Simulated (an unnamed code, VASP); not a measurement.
Two plane-wave programs on Li2O

```
Li O
1.0
     0.00000    2.25509    2.25509
     2.25509    0.00000    2.25509
     2.25509    2.25509    0.00000
Li O
2 1
Direct
  0.26150 0.23850 0.23850
  0.76150 0.73850 0.73850
  0.99002 0.00998 0.00998
```

Change from the starting cell: mode 4 frozen in at -0.053 Å, equal normal strain along x, y and z -0.0250.

Alike in both runs: task single point; functional PBE; k mesh 8 × 8 × 8; occupations gaussian, width 0.05 eV; no spin polarisation.

|  | VASP | unnamed code |
| --- | --- | --- |
| version | VASP 6.6.1 | unnamed code |
| potentials or method | VASP PAW PBE potentials, release 64 (Li_sv, O), cutoff 750 eV | scalar-relativistic, plane waves, PAW |
| valence electrons in the cell | 12 | 12 |

The unnamed code gave:

* gap on the k mesh at the Fermi level (eV): 5.10
* least direct gap on the mesh (eV): 5.79
* pressure (GPa): 7.6
* traceless stress, the component that is largest in VASP (GPa): -0.40
* rms of the force components (eV/Å): 0.254

Problem. What did VASP give for the same quantities?

Solution. gap on the k mesh at the Fermi level (eV): 5.09; least direct gap on the mesh (eV): 5.79; pressure (GPa): 7.4; traceless stress, the component that is largest in VASP (GPa): -0.43; rms of the force components (eV/Å): 0.265.

Atom by atom the forces differ by 0.011 eV/Å (rms over components).

Run times:

- unnamed code: 1.5 s of wall time on 1 thread of an Arm Neoverse V2, started by `dft run input.yaml --threads 1 --pin off --max-ram 2048MiB --backend cpu --events-out ev --progress --plain --runs-dir out`.

Each run was timed once on a shared host, so it is rough. A time includes anything else that the run computed. The unnamed code was a development build.
